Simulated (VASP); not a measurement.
Set up this calculation in VASP 6.6.1, as the native input.

| Property | Result |
| --- | --- |
| Task | single point |
| Functional | LDA |
| Potentials or basis | VASP PAW LDA potentials, release 64 (Si) |
| Cutoff | 520 eV |
| k mesh | 2 × 2 × 2 |
| Occupations | fermi-dirac, width 0.05 eV |
| Spin | no spin polarisation |
| Dipole correction | no |
| Further INCAR settings | LREAL = Auto; ALGO = Normal; EDIFF = 1e-06; NBANDS = 48 |

The structure of Si (a cell with a defect) lies in POSCAR:

```
Si
1.0
    0.0000000000      5.4300000000      5.4300000000
    5.4300000000      0.0000000000      5.4300000000
    5.4300000000      5.4300000000      0.0000000000
Si
17
Direct
   -0.0055695212      0.0024978821      0.0014669429
    0.1222527624      0.1284894107      0.1278522099
    0.0009020258     -0.0013020258      0.5001230203
    0.1222465009      0.1285115101      0.6212389503
    0.0006176796      0.5008405157     -0.0015294659
    0.1218973297      0.6224076427      0.1277849908
    0.0006348066      0.5008616943      0.4999421731
    0.1251380295      0.6250868324      0.6248422652
    0.5024320442      0.0027622468      0.0016220994
    0.6253372928      0.1264809392      0.1240323204
    0.5024279926      0.0027681400      0.4930534070
    0.6286494475      0.1287360037      0.6212271639
    0.5018899632      0.4956220074      0.0011770718
    0.6283199816      0.6226279006      0.1277774401
    0.4987633517      0.5010250460      0.5000320442
    0.6283275322      0.6226369245      0.6211238490
    0.3753787293      0.8765604972      0.8739547882
```

These files were run (other wordings do the same):

INCAR

```
SYSTEM = Si
PREC = Accurate
ENCUT = 520
EDIFF = 1E-6
ISMEAR = -1
SIGMA = 0.05
LREAL = Auto
LASPH = .True.
NELM = 60
ALGO = Normal
ISIF = 2
LWAVE = .False.
LCHARG = .True.
LELF = .True.
LVHAR = .True.
NBANDS = 48
```

KPOINTS

```
regular mesh
0
Gamma
  2 2 2
  0 0 0
```

Potentials or basis: VASP PAW LDA potentials, release 64 (Si).

Command:

```console
$ cat potpaw_LDA.64/Si/POTCAR > POTCAR
$ mpirun -np 1 vasp_std > vasp.out
```

Results of the run:

```json
{
  "Pressure": "1.7 GPa",
  "Largest force": "0.026 eV/Å",
  "Band gap on the k mesh": "zero (bands 34 and 35 overlap by 0.24 eV)"
}
```

Caveat: the k points lie up to 0.50 Å⁻¹ apart.

It took 98 s on 1 thread of Intel(R) Xeon(R) 6975P-C (Granite Rapids), with other jobs on the host, peak memory 0.37 GiB.
